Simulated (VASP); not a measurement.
Write the native input for VASP 6.6.1 that does the following.

- Task: single point
- Functional: PBE
- Potentials or basis: VASP PAW PBE potentials, release 64 (Na_pv, Ta_pv, S)
- Cutoff: 500 eV
- k mesh: 8 × 8 × 8
- Occupations: fermi-dirac, width 0.15 eV
- Spin: no spin polarisation
- Dipole correction: no
- Further INCAR settings: ALGO = Normal; EDIFF = 1e-06; NBANDS = 26

The structure of NaTaS3 lies in POSCAR:

```
NaTaS3
1.0
    4.6074000000      0.0000000000      0.0000000000
    0.0000000000      4.6074000000      0.0000000000
    0.0000000000      0.0000000000      4.6074000000
Na Ta S
1 1 3
Direct
    0.0000000000      0.0000000000      0.0000000000
    0.5000000000      0.5000000000      0.5000000000
    0.5000000000      0.5000000000      0.0000000000
    0.5000000000      0.0000000000      0.5000000000
    0.0000000000      0.5000000000      0.5000000000
```

One way to write it, as run:

INCAR

```
SYSTEM = NaTaS3
PREC = Accurate ; ENCUT = 500
EDIFF = 1E-6 ; ISMEAR = -1
SIGMA = 0.15 ; LREAL = .FALSE.
LASPH = .TRUE. ; NELM = 120
ALGO = Normal ; ISIF = 2
LWAVE = .FALSE. ; LCHARG = .FALSE.
GGA = PE ; NBANDS = 26
GGA_COMPAT = .FALSE.
```

KPOINTS

```
regular mesh
0
G
  8 8 8
  0 0 0
```

Potentials or basis: VASP PAW PBE potentials, release 64 (Na_pv, Ta_pv, S).

Run with:

```console
$ cat potpaw_PBE.64/Na_pv/POTCAR potpaw_PBE.64/Ta_pv/POTCAR potpaw_PBE.64/S/POTCAR > POTCAR
$ mpirun -np 1 vasp_std > vasp.out
```

Results of the run:

```yaml
Pressure: 16.3 GPa
Band_gap_on_the_k_mesh: zero (bands 18 and 19 overlap by 0.99 eV)
```

Caveat: the cell stands under pressure; spin-orbit coupling is left out, which moves the levels of the heavy elements.

It took 64 s on 1 thread of Intel Xeon 8481C, on a shared host, peak memory 0.25 GiB.
